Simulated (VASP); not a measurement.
A run of VASP 6.6.1 is set up as follows.

File POSCAR:

```
WS2
1.0
    3.1813696614      0.0000000000      0.0000000000
   -1.5906848307      2.7551469456      0.0000000000
    0.0000000000      0.0000000000     30.0800000023
S W
2 1
Direct
    0.6666666667      0.3333333333      0.2330678957
    0.6666666667      0.3333333333      0.3367459340
    0.3333333333      0.6666666667      0.2849069149
```

INCAR.step1

```
PREC = Accurate
ENCUT = 440
ISMEAR = 0
SIGMA = 0.03
LREAL = False
LASPH = True
NELM = 120
LDIPOL = True
IDIPOL = 3
DIPOL = 0.5 0.5 0.285
NBANDS = 20
GGA = PE
ALGO = Normal
EDIFF = 1E-5
LWAVE = True
LCHARG = False
GGA_COMPAT = False
NELMDL = -8
```

File INCAR.step2:

```
PREC = Accurate
ENCUT = 440
EDIFF = 1E-6
ISMEAR = 0
SIGMA = 0.03
LREAL = False
LASPH = True
NELM = 120
ALGO = Normal
ISIF = 2
LWAVE = False
LCHARG = False
LDIPOL = True
IDIPOL = 3
DIPOL = 0.5 0.5 0.285
METAGGA = R2SCAN
LMIXTAU = True
NBANDS = 20
ISTART = 1
GGA_COMPAT = False
```

File KPOINTS:

```
regular mesh
0
Gamma
  12 12 1
```

Potentials or basis: VASP PAW PBE potentials, release 64 (S, W_sv).

The run is started by

```console
$ cat potpaw_PBE.64/S/POTCAR potpaw_PBE.64/W_sv/POTCAR > POTCAR
$ cp INCAR.step1 INCAR
$ mpirun -np 1 vasp_std > vasp.out
$ cp INCAR.step2 INCAR
$ mpirun -np 1 vasp_std > vasp.out
```

Problem. Predict the largest force.

Solution. 0.015 eV/Å.

Problem. Estimate the band gap on the k mesh.

Solution. 1.91 eV (least direct gap 1.93 eV).

Forces on the atoms (eV/Å):
```
S    0.000  0.000 -0.015
S    0.000  0.000  0.015
W    0.000  0.000  0.000
```

Caveat: the PAW data sets were made with another functional, which shifts forces and pressure a little; spin-orbit coupling is left out, which moves the levels of the heavy elements.

Time and hardware: the r2SCAN single point behind this (3 atoms in its input) took 7.9 min of wall time on one MPI rank of Intel Xeon 8481C. The host was shared, so the time is rough.
